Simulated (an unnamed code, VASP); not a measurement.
## InSb in VASP and in the unnamed code

```
In Sb
1.0
     5.92042    0.00000    0.00000
     0.00000    5.93800    0.00000
     0.00000    0.00000    3.22250
In Sb
2 2
Direct
  0.00000 0.00000 0.00881
  0.50000 0.50000 0.99120
  0.00000 0.50000 0.27700
  0.50000 0.00000 0.72300
```

Alike in both runs: task single point; functional PBE; k mesh 4 × 4 × 7; occupations gaussian, width 0.1 eV; no spin polarisation.

```csv
,VASP,unnamed code
version,VASP 6.6.1,unnamed code
potentials or method,"VASP PAW PBE potentials, release 64 (In_d, Sb)","scalar-relativistic, plane waves, PAW"
plane-wave cutoff (eV),500,420
valence electrons in the cell,36,56
```

```tsv
	VASP	unnamed code	unnamed code less VASP
gap on the k mesh at the Fermi level (eV)	none	none	-
pressure (GPa)	0.1	0.1	+0.04
traceless stress, the component that is largest in VASP (GPa)	0.26	0.26	+0.007
rms of the force components (eV/Å)	0.006	0.006	+0.0002
```

Atom by atom the forces differ by 0.000 eV/Å (rms over components). A gap of «none» marks a metal or a gap that the smearing closes. With one functional, cell and mesh, what is left measures potentials, basis and numerics. VASP's potentials hold 36 valence electrons a cell and the unnamed code's 56, so a difference there can come from the potentials and not from the codes.

Spin-orbit coupling is off throughout.

How long it took:

|  | VASP | unnamed code |
| --- | --- | --- |
| wall time | not given | 9.8 s |
| run on | 1 core | 1 thread |
| processor | Intel Xeon 8259CL | Intel Xeon at 2.7 GHz |
| launch command | `mpirun -np 1 vasp_std > vasp.out` | `dft run input.yaml --threads 1 --pin off --max-ram 2560MiB --backend cpu --events-out ev --progress --plain --runs-dir out` |

Each run was timed once on a host shared with other jobs, which can slow it. A time includes anything else that the run computed. The unnamed code was a development build.
